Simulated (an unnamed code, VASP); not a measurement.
# One calculation of ZrGe2Pd3, two programs

INCAR

```
  PREC = Accurate
  ENCUT = 600
  EDIFF = 1E-6
  ISMEAR = 0
  SIGMA = 0.2
  LREAL = False
  LASPH = True
  NELM = 80
  ALGO = Fast
  ISIF = 3
  LWAVE = False
  LCHARG = False
  GGA = PE
  IBRION = 2
  NSW = 36
  EDIFFG = -0.08
```

Contents of KPOINTS:

```
Automatic mesh
0
Gamma
  4 4 4
```

File POSCAR:

```
ZrGe2Pd3
1.0
    2.5879909000     -4.3363471100      0.0000000000
    2.5879909000      4.3363471100      0.0000000000
    0.0000000000      0.0000000000      4.0643933100
Zr Ge Pd
1 2 3
Direct
    0.5000000000      0.5000000000      0.0000000000
    0.0000000000      0.5000000000      0.5000000000
    0.5000000000      0.0000000000      0.5000000000
    0.1601293000      0.8398707000      0.0000000000
    0.8398707000      0.1601293000      0.0000000000
    0.0000000000      0.0000000000      0.5000000000
```

Input for the unnamed code:

```yaml
crystal:
  lattice:
    - [2.5879909, -4.33634711, 0.0]
    - [2.5879909, 4.33634711, 0.0]
    - [0.0, 0.0, 4.06439331]
  atoms:
    - { symbol: Zr, position: [0.5, 0.5, 0.0] }
    - { symbol: Ge, position: [0.0, 0.5, 0.5] }
    - { symbol: Ge, position: [0.5, 0.0, 0.5] }
    - { symbol: Pd, position: [0.1601293, 0.8398707, 0.0] }
    - { symbol: Pd, position: [0.8398707, 0.1601293, 0.0] }
    - { symbol: Pd, position: [0.0, 0.0, 0.5] }
basis:
  ecutwfc: 420
kpoints:
  mp_grid: { grid: [4, 4, 4] }
hamiltonian:
  xc: pbe
scf:
  occupations: { method: gaussian, width: 0.2 }
  lower_state_search: "off"
output:
  forces: true
  stress: true
  eigenvalues: true
relax:
  adjacent_minimum: "off"
  f_tol: 0.08
  max_steps: 16
  cell: { stress_tol: 0.8 }
```

Change from the starting cell: species swapped into the CeGa2Cu3 type (Cmmm, No. 65).

Alike in both runs: task relaxation of cell and atoms; functional PBE; k mesh 4 × 4 × 4; occupations gaussian, width 0.2 eV; no spin polarisation.

```csv
,VASP,unnamed code
version,VASP 6.6.1,unnamed code
potentials or method,"VASP PAW PBE potentials, release 64 (Zr_sv, Ge_d, Pd)","scalar-relativistic, plane waves, PAW"
plane-wave cutoff (eV),600,420
valence electrons in the cell,70,94
```

```csv
,VASP,unnamed code,unnamed code less VASP
"gap on the k mesh at the Fermi level, each at its own relaxed structure (eV)",none,none,-
relaxed volume (Å³/atom),17.10,17.09,-0.013
relaxed length of the cell vector where the two differ most in proportion (Å),4.459,4.424,-0.0346
```

A gap of «none» marks a metal or a gap that the smearing closes. VASP's potentials hold 70 valence electrons a cell and the unnamed code's 94, so a difference there can come from the potentials and not from the codes.

The k mesh is coarse, so the values compare programs but aren't converged.

Run times:

|  | unnamed code | VASP |
| --- | --- | --- |
| wall time | 53 s | not given |
| run on | 1 thread | 1 core |
| processor | Intel Xeon at 2.7 GHz | Intel Xeon 6975P-C (Granite Rapids) |
| launch command | `dft run input.yaml --threads 1 --pin off --max-ram 2560MiB --backend cpu --events-out ev --progress --plain --runs-dir out` | `mpirun -np 1 vasp_std > vasp.out` |

Each run was timed once on a host shared with other jobs, which can slow it. The unnamed code's time covers its whole relaxation, of 5 steps. The unnamed code was a development build. These times show the scale of the cost.
